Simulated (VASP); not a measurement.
# Cr (Im-3m) in VASP: a series of runs

The runs below take Cr through single point, with LDA.

All numbers are computed with VASP 6.6.1; they aren't measurements. Logs are shortened: lines on timing, memory, paths and dates and some standing lists are left out, and cuts for length are marked.

**1. The cell of the first run**

It takes space group Im-3m (No. 229, cubic). Conventional cell: a = 2.788 Å, b = 2.788 Å, c = 2.788 Å, α = 90.00°, β = 90.00°, γ = 90.00°. Cr (site symmetry m-3m) has 14 Cr at 2.41 to 2.79 Å within 3.2 Å.

**2. Single point, LDA**

INCAR reads:

```
SYSTEM = Cr
ALGO = Normal
EDIFF = 1E-6
ENCUT = 520
GGA = CA
ISIF = 2
ISMEAR = -1
LASPH = .TRUE.
LCHARG = .FALSE.
LREAL = .FALSE.
LWAVE = .FALSE.
NBANDS = 12
NELM = 80
PREC = Accurate
SIGMA = 0.2
```

KPOINTS reads:

```
k-points
0
G
  16 16 16
  0 0 0
```

POSCAR reads:

```
Cr
1.0
   -1.3942485114      1.3942485114      1.3942485114
    1.3942485114     -1.3942485114      1.3942485114
    1.3942485114      1.3942485114     -1.3942485114
Cr
1
Direct
    0.0000000000      0.0000000000      0.0000000000
```

Potentials or basis: VASP PAW LDA potentials, release 64 (Cr_pv).

Command:

```
$ cat potpaw_LDA.64/Cr_pv/POTCAR > POTCAR
$ mpirun -np 1 vasp_std > vasp.out
```

OUTCAR:

```text
SYSTEM = Cr
   EDIFF = 1E-6
   ENCUT = 520
   GGA = CA
   ISIF = 2
   ISMEAR = -1
   LASPH = .TRUE.
   LREAL = .FALSE.
   NELM = 80
   PREC = Accurate

 ion  position               nearest neighbor table
   1  0.000  0.000  0.000-

  LATTYP: Found a body centered cubic cell.
 ALAT       =     2.7884970228

  Lattice vectors:

 A1 = (  -1.3942485114,   1.3942485114,   1.3942485114)
 A2 = (   1.3942485114,  -1.3942485114,   1.3942485114)
 A3 = (   1.3942485114,   1.3942485114,  -1.3942485114)

Analysis of symmetry for initial positions (statically):
=====================================================================
 Subroutine PRICEL returns:
 Original cell was already a primitive cell.

 Routine SETGRP: Setting up the symmetry group for a
 body centered cubic supercell.

 Subroutine GETGRP returns: Found 48 space group operations
 (whereof 48 operations were pure point group operations)
 out of a pool of 48 trial point group operations.

The static configuration has the point symmetry O_h .

Analysis of symmetry for dynamics (positions and initial velocities):
=====================================================================
 Subroutine PRICEL returns:
 Original cell was already a primitive cell.

 Routine SETGRP: Setting up the symmetry group for a
 body centered cubic supercell.

 Subroutine GETGRP returns: Found 48 space group operations
 (whereof 48 operations were pure point group operations)
 out of a pool of 48 trial point group operations.

The dynamic configuration has the point symmetry O_h .

 Subroutine INISYM returns: Found 48 space group operations
 (whereof 48 operations are pure point group operations),
 and found     1 'primitive' translations

----------------------------------------------------------------------------------------

                                     Primitive cell

  volume of cell :      10.8413

  direct lattice vectors                    reciprocal lattice vectors
    -1.394248511  1.394248511  1.394248511     0.000000000  0.358616126  0.358616126
     1.394248511 -1.394248511  1.394248511     0.358616126  0.000000000  0.358616126
     1.394248511  1.394248511 -1.394248511     0.358616126  0.358616126  0.000000000

  length of vectors
     2.414909260  2.414909260  2.414909260     0.507159789  0.507159789  0.507159789

  position of ions in fractional coordinates (direct lattice)
     0.000000000  0.000000000  0.000000000

  ion indices of the primitive-cell ions
   primitive index   ion index
                 1           1

----------------------------------------------------------------------------------------

 KPOINTS: k-points

Automatic generation of k-mesh.
 Grid dimensions read from file:
 generate k-points for:   16   16   16

 Generating k-lattice:

  Cartesian coordinates                     Fractional coordinates (reciprocal lattice)
     0.000000000  0.022413508  0.022413508     0.062500000  0.000000000  0.000000000
     0.022413508  0.000000000  0.022413508     0.000000000  0.062500000  0.000000000
     0.022413508  0.022413508  0.000000000     0.000000000  0.000000000  0.062500000

  Length of vectors
     0.031697487  0.031697487  0.031697487

  Shift w.r.t. Gamma in fractional coordinates (k-lattice)
     0.000000000  0.000000000  0.000000000

 Subroutine IBZKPT returns following result:
 ===========================================

 Found    145 irreducible k-points:

 Following reciprocal coordinates:
            Coordinates               Weight
  0.000000  0.000000  0.000000      1.000000
  0.062500  0.000000  0.000000     12.000000
  0.125000  0.000000  0.000000     12.000000
  0.187500  0.000000  0.000000     12.000000
  0.250000  0.000000  0.000000     12.000000
  0.312500  0.000000  0.000000     12.000000
[... 16 lines left out ...]
  0.187500  0.187500  0.000000     24.000000
  0.250000  0.187500  0.000000     48.000000
 [... further k-points ...]
   k-points           NKPTS =    145   k-points in BZ     NKDIM =    145   number of bands    NBANDS=     12
   number of dos      NEDOS =    301   number of ions     NIONS =      1
   total plane-waves  NPLWV =   5832
   dimension x,y,z NGX =    18 NGY =   18 NGZ =   18
   dimension x,y,z NGXF=    36 NGYF=   36 NGZF=   36
   ions per type =               1
   NGX,Y,Z   is equivalent  to a cutoff of  12.39, 12.39, 12.39 a.u.
   NGXF,Y,Z  is equivalent  to a cutoff of  24.78, 24.78, 24.78 a.u.
 SYSTEM =  Cr
   PREC   = accura    normal or accurate (medium, high low for compatibility)
   ISTART =      0    job   : 0-new  1-cont  2-samecut
   ICHARG =      2    charge: 1-file 2-atom 10-const
   ISPIN  =      1    spin polarized calculation?
   LNONCOLLINEAR =      F non collinear calculations
   LSORBIT =      F    spin-orbit coupling
   LASPH  =      T    aspherical Exc in radial PAW
   ENCUT  =  520.0 eV  38.22 Ry    6.18 a.u.   4.49  4.49  4.49*2*pi/ulx,y,z
   NELM   =     80;   NELMIN=  2; NELMDL= -5     # of ELM steps
   EDIFF  = 0.1E-05   stopping-criterion for ELM
   LREAL  =      F    real-space projection
   EDIFFG = 0.1E-04   stopping-criterion for IOM
   NSW    =      0    number of steps for IOM
   IBRION =     -1    ionic relax: 0-MD 1-quasi-New 2-CG
   NFREE  =      0    steps in history (QN), initial steepest desc. (CG)
   ISIF   =      2    stress and relaxation
   ISYM   =      2    0-nonsym 1-usesym 2-fastsym
   POTIM  = 0.5000    time-step for ionic-motion
   TEBEG  =    0.0;   TEEND  =   0.0 temperature during run
   PSTRESS=    0.0 pullay stress
   NELECT =      12.0000    total number of electrons
   NUPDOWN=      -1.0000    fix difference up-down
   EMIN   =  10.00;   EMAX   =-10.00  energy-range for DOS
   EFERMI =   0.00;   METHOD = LEGACY
   ISMEAR =    -1;   SIGMA  =   0.20  broadening in eV -4-tet -1-fermi 0-gaus
   EFERMI_NEDOS =   21; number of points for ismear=-14 and -15
   IALGO  =     38    algorithm
   IMIX   =      4    mixing-type and parameters
     AMIX     =   0.40;   BMIX     =  1.00
     AMIX_MAG =   1.60;   BMIX_MAG =  1.00
  volume/ion in A,a.u.               =      10.84        73.16
  Fermi-wavevector in a.u.,A,eV,Ry     =   1.693460  3.200176 39.018901  2.867808
  Thomas-Fermi vector in A             =   2.774862
   LORBIT       =      0    0 simple, 1 ext, 2 COOP (PROOUT), +10 PAW based schemes
   GGA     = CA    functional components
   LHFCALC =     F    Hartree Fock is set to
   AEXX    =    0.0000 exact exchange contribution
   IVDW    =     0    specifies the selected vdW correction
   LEPSILON=     F    determine dielectric tensor
   LRPA    =     F    only Hartree local field effects (RPA)
 non-spin polarized calculation
  energy-cutoff  :      520.00
  volume of cell :       10.84
 maximum number of plane-waves:       321
 NGX is ok and might be reduce to    18
   NGX =  9   NGY =  9   NGZ =  9

 number of electron      12.0000011 magnetization

 Free energy of the ion-electron system (eV)
  ---------------------------------------------------
  ext. energy  EPLUGINS =         0.00000000
  ---------------------------------------------------
  free energy    TOTEN  =       -10.67847435 eV

  energy without entropy =      -10.57231321  energy(sigma->0) =      -10.62539378

 E-fermi :  11.6931     XC(G=0): -14.3753

 val. band max:       11.6777825939   @ k =  -0.3125   0.3125   0.2500
 cond. band min:      11.7058854304   @ k =  -0.1875   0.1875   0.1250
 fundamental gap:      0.0281028364
 Fermi energy:        11.6931435764

 k-point     1 :       0.0000    0.0000    0.0000
  band No.  band energies     occupation
      1     -30.4897      2.00000
      2     -30.4897      2.00000
      3     -30.4897      2.00000
      4       3.7273      2.00000
      5      10.7406      1.98306
      6      10.7406      1.98306
      7      10.7406      1.98306
      8      12.9228      0.00427
      9      12.9228      0.00427
     10      17.1483      0.00000
     11      34.5510      0.00000
     12      34.5510      0.00000

 k-point     2 :       0.0625    0.0000    0.0000
  band No.  band energies     occupation
      1     -30.5360      2.00000
      2     -30.5036      2.00000
      3     -30.4901      2.00000
      4       3.9096      2.00000
      5      10.6671      1.98824
      6      10.7285      1.98404
      7      10.8686      1.96811
      8      12.8397      0.00645
      9      12.9279      0.00416
     10      17.1482      0.00000
     11      34.2085      0.00000
     12      34.5193      0.00000

 k-point     3 :       0.1250    0.0000    0.0000
  band No.  band energies     occupation
      1     -30.6667      2.00000
      2     -30.5431      2.00000
      3     -30.4911      2.00000
      4       4.4340      2.00000
      5      10.4623      1.99576
      6      10.6667      1.98826
      7      11.2420      1.81025
      8      12.6618      0.01564
      9      12.9461      0.00380
     10      17.1482      0.00000
     11      33.1928      0.00000
     12      34.2609      0.00000
[... 286 lines left out ...]
 k-point    23 :       0.1875    0.1875    0.0000
  band No.  band energies     occupation
      1     -31.2747      2.00000
      2     -30.7590      2.00000
      3     -30.5718      2.00000
      4       7.3134      2.00000
      5       9.5477      1.99996
      6       9.8854      1.99976
      7      12.4237      0.05054
      8      13.3239      0.00058
      9      14.1528      0.00001
     10      17.1480      0.00000
     11      28.2921      0.00000
     12      29.1305      0.00000

 k-point    24 :       0.2500    0.1875    0.0000
  band No.  band energies     occupation
      1     -31.3903      2.00000
      2     -30.8537      2.00000
      3     -30.5868      2.00000
      4       7.8120      2.00000
      5       9.3111      1.99999
      6      10.0268      1.99952
      7      12.5735      0.02421
      8      13.4264      0.00034
      9      15.2929      0.00000
     10      17.1479      0.00000
     11      26.2986      0.00000
     12      27.9261      0.00000

 [... further k-points ...]

------------------------ aborting loop because EDIFF is reached ----------------------------------------

  FORCE on cell =-STRESS in cart. coord.  units (eV):
  Direction    XX          YY          ZZ          XY          YZ          ZX
  --------------------------------------------------------------------------------------
  -------------------------------------------------------------------------------------
  Total        0.0542066      0.0542066      0.0542066      0.0000000      0.0000000      0.0000000
  in kB        8.0109097      8.0109097      8.0109097      0.0000000      0.0000000      0.0000000
  external PRESSURE =       8.0109097 kB  Pullay stress =       0.0000000 kB

 VOLUME and BASIS-vectors are now :
 -----------------------------------------------------------------------------
  energy-cutoff  :      520.00
  volume of cell :       10.84
      direct lattice vectors                 reciprocal lattice vectors
    -1.394248511  1.394248511  1.394248511     0.000000000  0.358616126  0.358616126
     1.394248511 -1.394248511  1.394248511     0.358616126  0.000000000  0.358616126
     1.394248511  1.394248511 -1.394248511     0.358616126  0.358616126  0.000000000

 POSITION                                       TOTAL-FORCE (eV/Angst)
 -----------------------------------------------------------------------------------
      0.00000      0.00000      0.00000        -0.000000     -0.000000      0.000000
 -----------------------------------------------------------------------------------
    total drift:                                0.000000      0.000000      0.000000

  FREE ENERGIE OF THE ION-ELECTRON SYSTEM (eV)
  ---------------------------------------------------
  free  energy   TOTEN  =       -10.6784743470 eV

  energy  without entropy=      -10.5723132085  energy(sigma->0) =      -10.62539378
```

Wall time 8 s (1 thread of Intel Xeon Platinum 8488C (Sapphire Rapids), shared host); peak memory 0.13 GiB.

Results:

* Free energy: -10.6785 eV
* Pressure: 0.8 GPa
* Band gap on the k mesh: zero (band 6 reaches 14.45 eV, above the bottom of band 7 at 10.74 eV)

Caveat: the run has no spin polarisation.

**3. Single point, LDA**

INCAR reads:

```
SYSTEM = Cr
PREC = Accurate ; ENCUT = 520
EDIFF = 1E-6 ; ISMEAR = -1
SIGMA = 0.3 ; LREAL = .False.
LASPH = .True. ; NELM = 80
ALGO = Normal ; ISIF = 2
LWAVE = .False. ; LCHARG = .False.
GGA = CA ; NBANDS = 12
```

KPOINTS reads:

```
regular mesh
0
Gamma
  16 16 16
  0 0 0
```

POSCAR is that of step 2.

Potentials or basis: VASP PAW LDA potentials, release 64 (Cr_pv).

Command:

```
$ cat potpaw_LDA.64/Cr_pv/POTCAR > POTCAR
$ mpirun -np 1 vasp_std > vasp.out
```

OUTCAR:

```text
SYSTEM = Cr
   PREC = Accurate
   ENCUT = 520
   EDIFF = 1E-6
   ISMEAR = -1
   LREAL = .False.
   LASPH = .True.
   NELM = 80
   ISIF = 2
   GGA = CA

 ion  position               nearest neighbor table
   1  0.000  0.000  0.000-

  LATTYP: Found a body centered cubic cell.
 ALAT       =     2.7884970228

  Lattice vectors:

 A1 = (  -1.3942485114,   1.3942485114,   1.3942485114)
 A2 = (   1.3942485114,  -1.3942485114,   1.3942485114)
[... 539 lines left out ...]
     12      27.9347      0.00000

 [... further k-points ...]

------------------------ aborting loop because EDIFF is reached ----------------------------------------

  FORCE on cell =-STRESS in cart. coord.  units (eV):
  Direction    XX          YY          ZZ          XY          YZ          ZX
  --------------------------------------------------------------------------------------
  -------------------------------------------------------------------------------------
  Total        0.1622062      0.1622062      0.1622062     -0.0000000      0.0000000      0.0000000
  in kB       23.9716294     23.9716294     23.9716294     -0.0000000      0.0000000      0.0000000
  external PRESSURE =      23.9716294 kB  Pullay stress =       0.0000000 kB

 VOLUME and BASIS-vectors are now :
 -----------------------------------------------------------------------------
  energy-cutoff  :      520.00
  volume of cell :       10.84
      direct lattice vectors                 reciprocal lattice vectors
    -1.394248511  1.394248511  1.394248511     0.000000000  0.358616126  0.358616126
     1.394248511 -1.394248511  1.394248511     0.358616126  0.000000000  0.358616126
     1.394248511  1.394248511 -1.394248511     0.358616126  0.358616126  0.000000000

 POSITION                                       TOTAL-FORCE (eV/Angst)
 -----------------------------------------------------------------------------------
      0.00000      0.00000      0.00000         0.000000      0.000000      0.000000
 -----------------------------------------------------------------------------------
    total drift:                                0.000000      0.000000      0.000000

  FREE ENERGIE OF THE ION-ELECTRON SYSTEM (eV)
  ---------------------------------------------------
  free  energy   TOTEN  =       -10.7506574641 eV

  energy  without entropy=      -10.4722027654  energy(sigma->0) =      -10.61143011
```

Run time: 7.8 s. Hardware: 1 thread of Intel Xeon Platinum 8488C (Sapphire Rapids), shared host; peak memory 0.13 GiB.

What came out:

```yaml
Free_energy: -10.7507 eV
Pressure: 2.4 GPa
Band_gap_on_the_k_mesh: zero (band 6 reaches 14.48 eV, above the bottom of band 7 at 10.77 eV)
```

Caveat: the run has no spin polarisation.

(Part 1 of 2 ends here.)
